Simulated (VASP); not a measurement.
# RaH2 (I4/mmm) in VASP: single point with PBE

Aim: the single point of RaH2 with PBE.

Program: VASP 6.6.1. These are calculated values, not measurements. Logs are shortened: lines on timing, memory, paths and dates and some standing lists are left out, and cuts for length are marked.

## (1) The cell of the first run

It takes space group I4/mmm (No. 139, tetragonal). Conventional cell: a = 4.924 Å, b = 4.924 Å, c = 6.042 Å, α = 90.00°, β = 90.00°, γ = 90.00°. Within 3.8 Å of Ra (site symmetry 4/mmm) lie 8 H at 2.89 Å. H (site symmetry -4m2) has 4 Ra at 2.89 Å and 6 H at 3.02 to 3.48 Å within 3.8 Å.

## (2) Single point, PBE

INCAR reads:

```
SYSTEM = RaH2
PREC = Accurate
ENCUT = 520
EDIFF = 1E-7
ISMEAR = 0
SIGMA = 0.05
LREAL = .FALSE.
LASPH = .TRUE.
NELM = 100
ALGO = Normal
ISIF = 2
LWAVE = .FALSE.
LCHARG = .FALSE.
GGA = PE
NBANDS = 13
```

KPOINTS reads:

```
regular mesh
0
G
  6 6 6
  0 0 0
```

POSCAR reads:

```
RaH2
1.0
   -2.4622437912      2.4622437912      3.0207527487
    2.4622437912     -2.4622437912      3.0207527487
    2.4622437912      2.4622437912     -3.0207527487
Ra H
1 2
Direct
    0.0000000000      0.0000000000      0.0000000000
    0.7500000000      0.2500000000      0.5000000000
    0.2500000000      0.7500000000      0.5000000000
```

Potentials or basis: VASP PAW PBE potentials, release 64 (Ra_sv, H).

On the command line:

```
$ cat potpaw_PBE.64/Ra_sv/POTCAR potpaw_PBE.64/H/POTCAR > POTCAR
$ mpirun -np 1 vasp_std > vasp.out
```

OUTCAR:

```text
SYSTEM = RaH2
   PREC = Accurate
   ENCUT = 520
   EDIFF = 1E-7
   ISMEAR = 0
   LREAL = .FALSE.
   LASPH = .TRUE.
   NELM = 100
   ISIF = 2
   GGA = PE

 ion  position               nearest neighbor table
   1  0.000  0.000  0.000-
   2  0.750  0.250  0.500-
   3  0.250  0.750  0.500-

  LATTYP: Found a body centered tetragonal cell.
 ALAT       =     4.9244875824
 C/A-ratio  =     1.2268292683

  Lattice vectors:

 A1 = (  -2.4622437912,   2.4622437912,   3.0207527487)
 A2 = (   2.4622437912,  -2.4622437912,   3.0207527487)
 A3 = (   2.4622437912,   2.4622437912,  -3.0207527487)

Analysis of symmetry for initial positions (statically):
=====================================================================
 Subroutine PRICEL returns:
 Original cell was already a primitive cell.

 Routine SETGRP: Setting up the symmetry group for a
 body centered tetragonal supercell.

 Subroutine GETGRP returns: Found 16 space group operations
 (whereof 16 operations were pure point group operations)
 out of a pool of 16 trial point group operations.

The static configuration has the point symmetry D_4h.

Analysis of symmetry for dynamics (positions and initial velocities):
=====================================================================
 Subroutine PRICEL returns:
 Original cell was already a primitive cell.

 Routine SETGRP: Setting up the symmetry group for a
 body centered tetragonal supercell.

 Subroutine GETGRP returns: Found 16 space group operations
 (whereof 16 operations were pure point group operations)
 out of a pool of 16 trial point group operations.

The dynamic configuration has the point symmetry D_4h.

 Subroutine INISYM returns: Found 16 space group operations
 (whereof 16 operations are pure point group operations),
 and found     1 'primitive' translations

----------------------------------------------------------------------------------------

                                     Primitive cell

  volume of cell :      73.2550

  direct lattice vectors                    reciprocal lattice vectors
    -2.462243791  2.462243791  3.020752749     0.000000000  0.203066813  0.165521657
     2.462243791 -2.462243791  3.020752749     0.203066813  0.000000000  0.165521657
     2.462243791  2.462243791 -3.020752749     0.203066813  0.203066813  0.000000000

  length of vectors
     4.609797842  4.609797842  4.609797842     0.261980056  0.261980056  0.287179841

  position of ions in fractional coordinates (direct lattice)
     0.000000000  0.000000000  0.000000000
     0.750000000  0.250000000  0.500000000
     0.250000000  0.750000000  0.500000000

  ion indices of the primitive-cell ions
   primitive index   ion index
                 1           1
                 2           2
                 3           3

----------------------------------------------------------------------------------------

 KPOINTS: regular mesh

Automatic generation of k-mesh.
 Grid dimensions read from file:
 generate k-points for:    6    6    6

 Generating k-lattice:

  Cartesian coordinates                     Fractional coordinates (reciprocal lattice)
     0.000000000  0.033844469  0.027586943     0.166666667  0.000000000  0.000000000
     0.033844469  0.000000000  0.027586943     0.000000000  0.166666667  0.000000000
     0.033844469  0.033844469  0.000000000     0.000000000  0.000000000  0.166666667

  Length of vectors
     0.043663343  0.043663343  0.047863307

  Shift w.r.t. Gamma in fractional coordinates (k-lattice)
     0.000000000  0.000000000  0.000000000

 Subroutine IBZKPT returns following result:
 ===========================================

 Found     30 irreducible k-points:

 Following reciprocal coordinates:
            Coordinates               Weight
  0.000000  0.000000  0.000000      1.000000
  0.166667  0.000000 -0.000000      8.000000
  0.333333 -0.000000  0.000000      8.000000
  0.500000  0.000000  0.000000      4.000000
  0.166667  0.166667 -0.000000      8.000000
  0.333333  0.166667 -0.000000     16.000000
[... 16 lines left out ...]
 -0.333333 -0.333333  0.166667      8.000000
 -0.166667 -0.333333  0.166667      8.000000
 [... further k-points ...]
   k-points           NKPTS =     30   k-points in BZ     NKDIM =     30   number of bands    NBANDS=     13
   number of dos      NEDOS =    301   number of ions     NIONS =      3
   total plane-waves  NPLWV =  46656
   dimension x,y,z NGX =    36 NGY =   36 NGZ =   36
   dimension x,y,z NGXF=    72 NGYF=   72 NGZF=   72
   ions per type =               1   2
   NGX,Y,Z   is equivalent  to a cutoff of  12.98, 12.98, 12.98 a.u.
   NGXF,Y,Z  is equivalent  to a cutoff of  25.97, 25.97, 25.97 a.u.
 SYSTEM =  RaH2
   PREC   = accura    normal or accurate (medium, high low for compatibility)
   ISTART =      0    job   : 0-new  1-cont  2-samecut
   ICHARG =      2    charge: 1-file 2-atom 10-const
   ISPIN  =      1    spin polarized calculation?
   LNONCOLLINEAR =      F non collinear calculations
   LSORBIT =      F    spin-orbit coupling
   LASPH  =      T    aspherical Exc in radial PAW
   ENCUT  =  520.0 eV  38.22 Ry    6.18 a.u.   8.57  8.57  8.57*2*pi/ulx,y,z
   NELM   =    100;   NELMIN=  2; NELMDL= -5     # of ELM steps
   EDIFF  = 0.1E-06   stopping-criterion for ELM
   LREAL  =      F    real-space projection
   EDIFFG = 0.1E-05   stopping-criterion for IOM
   NSW    =      0    number of steps for IOM
   IBRION =     -1    ionic relax: 0-MD 1-quasi-New 2-CG
   NFREE  =      0    steps in history (QN), initial steepest desc. (CG)
   ISIF   =      2    stress and relaxation
   ISYM   =      2    0-nonsym 1-usesym 2-fastsym
   POTIM  = 0.5000    time-step for ionic-motion
   TEBEG  =    0.0;   TEEND  =   0.0 temperature during run
   PSTRESS=    0.0 pullay stress
   NELECT =      12.0000    total number of electrons
   NUPDOWN=      -1.0000    fix difference up-down
   EMIN   =  10.00;   EMAX   =-10.00  energy-range for DOS
   EFERMI =   0.00;   METHOD = LEGACY
   ISMEAR =     0;   SIGMA  =   0.05  broadening in eV -4-tet -1-fermi 0-gaus
   EFERMI_NEDOS =   21; number of points for ismear=-14 and -15
   IALGO  =     38    algorithm
   IMIX   =      4    mixing-type and parameters
     AMIX     =   0.40;   BMIX     =  1.00
     AMIX_MAG =   1.60;   BMIX_MAG =  1.00
  volume/ion in A,a.u.               =      24.42       164.78
  Fermi-wavevector in a.u.,A,eV,Ry     =   0.895756  1.692732 10.917015  0.802378
  Thomas-Fermi vector in A             =   2.018128
   LORBIT       =      0    0 simple, 1 ext, 2 COOP (PROOUT), +10 PAW based schemes
   GGA     = PE    functional components
   LHFCALC =     F    Hartree Fock is set to
   AEXX    =    0.0000 exact exchange contribution
   IVDW    =     0    specifies the selected vdW correction
   LEPSILON=     F    determine dielectric tensor
   LRPA    =     F    only Hartree local field effects (RPA)
 non-spin polarized calculation
 Gauss-broadening in eV      SIGMA  =   0.05
  energy-cutoff  :      520.00
  volume of cell :       73.25
 maximum number of plane-waves:      1991
 NGX is ok and might be reduce to    36
   NGX = 17   NGY = 17   NGZ = 17

 number of electron      11.9999998 magnetization

 Free energy of the ion-electron system (eV)
  ---------------------------------------------------
  ext. energy  EPLUGINS =         0.00000000
  ---------------------------------------------------
  free energy    TOTEN  =        -9.14778305 eV

  energy without entropy =       -9.14778305  energy(sigma->0) =       -9.14778305

 E-fermi :   1.0152     XC(G=0):  -7.5470

 val. band max:        0.8030965435   @ k =   0.0000   0.0000   0.0000
 cond. band min:       2.1896439148   @ k =   0.5000   0.5000   0.0000
 fundamental gap:      1.3865473713
 Fermi energy:         1.0152073907

 k-point     1 :       0.0000    0.0000    0.0000
  band No.  band energies     occupation
      1     -27.9110      2.00000
      2      -9.4889      2.00000
      3      -9.4084      2.00000
      4      -9.4084      2.00000
      5      -2.5507      2.00000
      6       0.8031      2.00000
      7       4.5069      0.00000
      8       4.5069      0.00000
      9       5.1782      0.00000
     10       6.0558      0.00000
     11       6.4886      0.00000
     12       8.2031      0.00000
     13       8.2031      0.00000

 k-point     2 :       0.1667    0.0000   -0.0000
  band No.  band energies     occupation
      1     -27.9056      2.00000
      2      -9.6120      2.00000
      3      -9.4525      2.00000
      4      -9.4375      2.00000
      5      -2.1356      2.00000
      6       0.4063      2.00000
      7       4.6031      0.00000
      8       5.0079      0.00000
      9       5.5017      0.00000
     10       5.9310      0.00000
     11       6.3007      0.00000
     12       7.7740      0.00000
     13       8.9704      0.00000

 k-point     3 :       0.3333   -0.0000    0.0000
  band No.  band energies     occupation
      1     -27.8948      2.00000
      2      -9.8942      2.00000
      3      -9.4948      2.00000
      4      -9.4714      2.00000
      5      -1.4505      2.00000
      6       0.1313      2.00000
      7       4.3921      0.00000
      8       5.1773      0.00000
      9       5.7389      0.00000
     10       6.7865      0.00000
     11       6.9508      0.00000
     12       7.8566      0.00000
     13       9.0499      0.00000

 k-point     4 :       0.5000    0.0000    0.0000
  band No.  band energies     occupation
      1     -27.8894      2.00000
      2     -10.0247      2.00000
      3      -9.5230      2.00000
      4      -9.4783      2.00000
      5      -1.3191      2.00000
      6       0.3676      2.00000
      7       4.2302      0.00000
      8       5.1783      0.00000
      9       5.7339      0.00000
     10       7.0660      0.00000
     11       8.1379      0.00000
     12       8.4127      0.00000
     13       8.6421      0.00000

 k-point     5 :       0.1667    0.1667   -0.0000
  band No.  band energies     occupation
      1     -27.8980      2.00000
      2      -9.7811      2.00000
      3      -9.5142      2.00000
      4      -9.4630      2.00000
      5      -1.5389      2.00000
      6      -0.0278      2.00000
      7       4.4443      0.00000
      8       5.2627      0.00000
      9       5.8710      0.00000
     10       6.6706      0.00000
     11       6.6914      0.00000
     12       7.2663      0.00000
     13       9.5001      0.00000
[... 257 lines left out ...]
 k-point    22 :      -0.1667    0.5000    0.1667
  band No.  band energies     occupation
      1     -27.8859      2.00000
      2      -9.9857      2.00000
      3      -9.5756      2.00000
      4      -9.5597      2.00000
      5      -1.0118      2.00000
      6       0.0864      2.00000
      7       4.0766      0.00000
      8       4.6711      0.00000
      9       6.1875      0.00000
     10       7.4850      0.00000
     11       8.2026      0.00000
     12       8.2886      0.00000
     13       8.8175      0.00000

 k-point    23 :      -0.3333   -0.3333    0.1667
  band No.  band energies     occupation
      1     -27.8846      2.00000
      2      -9.9291      2.00000
      3      -9.6774      2.00000
      4      -9.5424      2.00000
      5      -0.6035      2.00000
      6      -0.4298      2.00000
      7       3.7502      0.00000
      8       5.2296      0.00000
      9       6.0215      0.00000
     10       7.3498      0.00000
     11       8.4464      0.00000
     12       8.7685      0.00000
     13       8.8968      0.00000

 k-point    24 :      -0.1667   -0.3333    0.1667
  band No.  band energies     occupation
      1     -27.8922      2.00000
      2      -9.8578      2.00000
      3      -9.5352      2.00000
      4      -9.5223      2.00000
      5      -1.1670      2.00000
      6      -0.3163      2.00000
      7       4.6685      0.00000
      8       4.8317      0.00000
      9       5.6612      0.00000
     10       7.1127      0.00000
     11       7.2189      0.00000
     12       8.0714      0.00000
     13       9.8227      0.00000

 [... further k-points ...]
[... 5 lines left out ...]
  --------------------------------------------------------------------------------------
  -------------------------------------------------------------------------------------
  Total       -1.1800447     -1.1800447      0.5980860      0.0000000      0.0000000      0.0000000
  in kB      -25.8090359    -25.8090359     13.0808792      0.0000000      0.0000000      0.0000000
  external PRESSURE =     -12.8457308 kB  Pullay stress =       0.0000000 kB

 VOLUME and BASIS-vectors are now :
 -----------------------------------------------------------------------------
  energy-cutoff  :      520.00
  volume of cell :       73.25
      direct lattice vectors                 reciprocal lattice vectors
    -2.462243791  2.462243791  3.020752749     0.000000000  0.203066813  0.165521657
     2.462243791 -2.462243791  3.020752749     0.203066813  0.000000000  0.165521657
     2.462243791  2.462243791 -3.020752749     0.203066813  0.203066813  0.000000000

 POSITION                                       TOTAL-FORCE (eV/Angst)
 -----------------------------------------------------------------------------------
      0.00000      0.00000      0.00000        -0.000000      0.000000      0.000000
      0.00000      2.46224      1.51038         0.000000     -0.000000     -0.000000
      2.46224      0.00000      1.51038        -0.000000     -0.000000      0.000000
 -----------------------------------------------------------------------------------
    total drift:                               -0.000000      0.000000      0.000000

  FREE ENERGIE OF THE ION-ELECTRON SYSTEM (eV)
  ---------------------------------------------------
  free  energy   TOTEN  =        -9.1477830548 eV

  energy  without entropy=       -9.1477830548  energy(sigma->0) =       -9.14778305
```

Wall time 38 s (1 thread of Intel Xeon 6975P-C (Granite Rapids), shared host); peak memory 0.22 GiB.

Results:

- Free energy: -9.1478 eV
- Pressure: -1.3 GPa
- Band gap on the k mesh: 1.39 eV (least direct gap 1.83 eV)

Levels at points of the mesh, in eV from the valence-band top:
| k point | band 3 | band 4 | band 5 | band 6 | band 7 | band 8 | band 9 | band 10 |
| --- | --- | --- | --- | --- | --- | --- | --- | --- |
| (0.00, 0.00, 0.00) | -10.21 | -10.21 | -3.35 | 0.00 | 3.70 | 3.70 | 4.38 | 5.25 |
| (0.50, 0.00, 0.00) | -10.33 | -10.28 | -2.12 | -0.44 | 3.43 | 4.38 | 4.93 | 6.26 |
| (0.50, 0.50, 0.00) | -10.49 | -10.30 | -1.34 | -0.66 | 1.39 | 6.31 | 6.57 | 6.85 |
| (0.50, 0.50, 0.50) | -10.47 | -10.47 | -1.95 | -0.16 | 1.68 | 6.27 | 6.27 | 7.33 |

Caveat: spin-orbit coupling is left out, which moves the levels of the heavy elements. A k mesh can miss the band edges.
